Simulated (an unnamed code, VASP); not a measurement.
# Be2CdO3: VASP beside the unnamed code

Contents of INCAR:

```
ALGO = Normal ; EDIFF = 1E-6
ENCUT = 600 ; GGA = PE
GGA_COMPAT = F ; ISIF = 2
ISMEAR = -4 ; LASPH = T
LCHARG = F ; LREAL = F
LWAVE = F ; NBANDS = 26
NELM = 120 ; PREC = Accurate
SIGMA = 0.1
```

Contents of KPOINTS:

```
k-points
0
Gamma
  12 12 12
```

POSCAR

```
Be2CdO3
1.0
    2.6184362762      1.5117548889      3.8196795144
   -2.6184362762      1.5117548889      3.8196795144
    0.0000000000     -3.0235097778      3.8196795144
Be Cd O
2 1 3
Direct
    0.8026006204      0.8026006204      0.8026006204
    0.1973993796      0.1973993796      0.1973993796
    0.0000000000      0.0000000000      0.0000000000
    0.0000000000      0.5000000000      0.0000000000
    0.5000000000      0.0000000000      0.0000000000
    0.0000000000      0.0000000000      0.5000000000
```

Input for the unnamed code:

```yaml
crystal:
  lattice:
    - [2.6184362762, 1.5117548889, 3.8196795144]
    - [-2.6184362762, 1.5117548889, 3.8196795144]
    - [0.0, -3.0235097778, 3.8196795144]
  atoms:
    - { symbol: Be, position: [0.8026006204, 0.8026006204, 0.8026006204] }
    - { symbol: Be, position: [0.1973993796, 0.1973993796, 0.1973993796] }
    - { symbol: Cd, position: [0.0, 0.0, 0.0] }
    - { symbol: O, position: [0.0, 0.5, 0.0] }
    - { symbol: O, position: [0.5, 0.0, 0.0] }
    - { symbol: O, position: [0.0, 0.0, 0.5] }
basis:
  ecutwfc: "33.1 Ry"
kpoints:
  mp_grid: { grid: [12, 12, 12] }
hamiltonian:
  xc: pbe
scf:
  occupations: { method: tetrahedron_uncorrected }
output:
  forces: true
  eigenvalues: true
  stress: true
```

Alike in both runs: task single point; functional PBE; k mesh 12 × 12 × 12; no spin polarisation.

```csv
,VASP,unnamed code
version,VASP 6.6.1,unnamed code
potentials or method,"VASP PAW PBE potentials, release 64 (Be, Cd, O)","scalar-relativistic, plane waves, PAW"
plane-wave cutoff (eV),600,450
occupations,tetrahedron,tetrahedron-uncorrected
valence electrons in the cell,34,42
```

```csv
,VASP,unnamed code,unnamed code less VASP
gap on the k mesh at the Fermi level (eV),none,none,-
pressure (GPa),0.2,0.0,-0.22
"traceless stress, the component that is largest in VASP (GPa)",0.22,-0.08,-0.295
rms of the force components (eV/Å),0.015,0.001,-0.0140
```

Atom by atom the forces differ by 0.015 eV/Å (rms over components). A gap of «none» marks a metal or a gap that the smearing closes. VASP's potentials hold 34 valence electrons a cell and the unnamed code's 42, so a difference there can come from the potentials and not from the codes. The unnamed code's warnings: band table not solved further.

Run times:

- unnamed code: 35 s of wall time on 1 thread of an Intel Xeon Platinum 8259CL (Skylake/Cascade Lake), started by `dft run input.yaml --threads 1 --pin off --max-ram 2560MiB --backend cpu --events-out ev --progress --plain --runs-dir out`.

Each run was timed once on a host shared with other jobs, which can slow it. A time includes anything else that the run computed. The unnamed code was a development build. These times show the scale of the cost.
